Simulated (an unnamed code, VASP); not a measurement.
# ScAl: VASP beside the unnamed code

INCAR

```
SYSTEM = ScAl
ALGO     = Fast           ! electronic algorithm
EDIFF    = 1E-6           ! SCF threshold, eV
ENCUT    = 520            ! plane-wave cutoff, eV
GGA      = PS             ! functional
ISIF     = 2              ! what is computed and relaxed
ISMEAR   = 0              ! smearing method
LASPH    = .True.         ! aspherical terms in the spheres
LCHARG   = .False.        ! write CHGCAR
LREAL    = .False.        ! projectors in reciprocal space
LWAVE    = .False.        ! write WAVECAR
NBANDS   = 38             ! bands
NELM     = 80             ! most SCF steps
PREC     = Accurate       ! precision mode
SIGMA    = 0.15           ! smearing width, eV
```

KPOINTS

```
k-points
0
Gamma
  14 11 5
  0 0 0
```

The input POSCAR:

```
ScAl
1.0
   -3.2907146300      0.0000000000      0.0000000000
    0.0000000000      0.0000000000     -4.3368114787
    0.0000000000    -12.5172692002      0.0000000000
Sc Al
4 4
Direct
    0.0000000000      0.7500000000      0.5168852140
    0.5000000000      0.7500000000      0.0768024362
    0.0000000000      0.2500000000      0.8033631194
    0.5000000000      0.2500000000      0.3632803416
    0.0000000000      0.7500000000      0.2813047904
    0.5000000000      0.7500000000      0.7213875682
    0.0000000000      0.2500000000      0.1587779874
    0.5000000000      0.2500000000      0.5988607652
```

Input for the unnamed code:

```yaml
crystal:
  lattice:
    - [-3.29071463, 0.0, 0.0]
    - [0.0, 0.0, -4.3368114787]
    - [0.0, -12.5172692002, 0.0]
  atoms:
    - { symbol: Sc, position: [0.0, 0.75, 0.516885214] }
    - { symbol: Sc, position: [0.5, 0.75, 0.0768024362] }
    - { symbol: Sc, position: [0.0, 0.25, 0.8033631194] }
    - { symbol: Sc, position: [0.5, 0.25, 0.3632803416] }
    - { symbol: Al, position: [0.0, 0.75, 0.2813047904] }
    - { symbol: Al, position: [0.5, 0.75, 0.7213875682] }
    - { symbol: Al, position: [0.0, 0.25, 0.1587779874] }
    - { symbol: Al, position: [0.5, 0.25, 0.5988607652] }
basis:
  ecutwfc: 420
kpoints:
  mp_grid: { grid: [14, 11, 5] }
hamiltonian:
  xc: pbesol
scf:
  occupations: { method: gaussian, width: 0.15 }
output:
  forces: true
  stress: true
  eigenvalues: true
```

Alike in both runs: task single point; functional PBEsol; k mesh 14 × 11 × 5; occupations gaussian, width 0.15 eV; no spin polarisation.

```csv
,VASP,unnamed code
version,VASP 6.6.1,unnamed code
potentials or method,"VASP PAW PBE potentials, release 64 (Sc_sv, Al)","scalar-relativistic, plane waves, PAW"
plane-wave cutoff (eV),520,420
valence electrons in the cell,56,56
```

VASP gave:

| Item | Value |
| --- | --- |
| gap on the k mesh at the Fermi level (eV) | none |
| pressure (GPa) | -2.7 |
| traceless stress, the component that is largest in VASP (GPa) | -1.97 |
| rms of the force components (eV/Å) | 0.121 |

Problem. What did the unnamed code give for the same quantities?

Solution. gap on the k mesh at the Fermi level (eV): none; pressure (GPa): -2.7; traceless stress, the component that is largest in VASP (GPa): -1.96; rms of the force components (eV/Å): 0.118.

VASP's potentials were made for PBE, not for PBEsol. Atom by atom the forces differ by 0.004 eV/Å (rms over components). A gap of «none» marks a metal or a gap that the smearing closes.

How long it took:

|  | VASP | unnamed code |
| --- | --- | --- |
| wall time | not given | 15 s |
| run on | 1 core | 2 threads |
| processor | Intel Xeon 8259CL | Intel Xeon 6975P-C (Granite Rapids) |
| launch command | `mpirun -np 1 vasp_std > vasp.out` | `dft run input.yaml --threads 2 --pin off --max-ram 5120MiB --backend cpu --events-out ev --progress --plain --runs-dir out` |

Each time is that of a single run on a shared host, so it is rough. A time includes anything else that the run computed. The unnamed code was a development build. These times show the scale of the cost.
